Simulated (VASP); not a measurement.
Write the native input for VASP 6.6.1 that does the following.

```yaml
Task: single point
Functional: PBE
Potentials_or_basis: VASP PAW PBE potentials, release 64 (Co)
Cutoff: 520 eV
k_mesh: 20 × 20 × 12
Occupations: gaussian, width 0.05 eV
Spin: no spin polarisation
Dipole_correction: no
Further_INCAR_settings: ALGO = Normal; EDIFF = 1e-06; NBANDS = 16
```

The structure of Co lies in POSCAR:

```
Co
1.0
    2.4937131652      0.0000000000      0.0000000000
   -1.2468565826      2.1596189508      0.0000000000
    0.0000000000      0.0000000000      4.0300901819
Co
2
Direct
    0.3333333333      0.6666666667      0.2500000000
    0.6666666667      0.3333333333      0.7500000000
```

One way to write it, as run:

INCAR

```
ALGO = Normal
EDIFF = 1E-6
ENCUT = 520
GGA = PE
ISIF = 2
ISMEAR = 0
LASPH = T
LCHARG = F
LREAL = F
LWAVE = F
NBANDS = 16
NELM = 100
PREC = Accurate
SIGMA = 0.05
```

KPOINTS

```
k-points
0
Gamma
  20 20 12
```

Potentials or basis: VASP PAW PBE potentials, release 64 (Co).

Launch:

```sh
$ cat potpaw_PBE.64/Co/POTCAR > POTCAR
$ mpirun -np 1 vasp_std > vasp.out
```

It gave:

```json
{"Pressure": "-11.8 GPa", "Band gap on the k mesh": "zero (bands 9 and 10 overlap by 1.42 eV)"}
```

Caveat: the cell stands under tension; the run has no spin polarisation.

It took 64 s on 1 thread of Intel Xeon 8259CL, with other jobs on the host, peak memory 0.21 GiB.
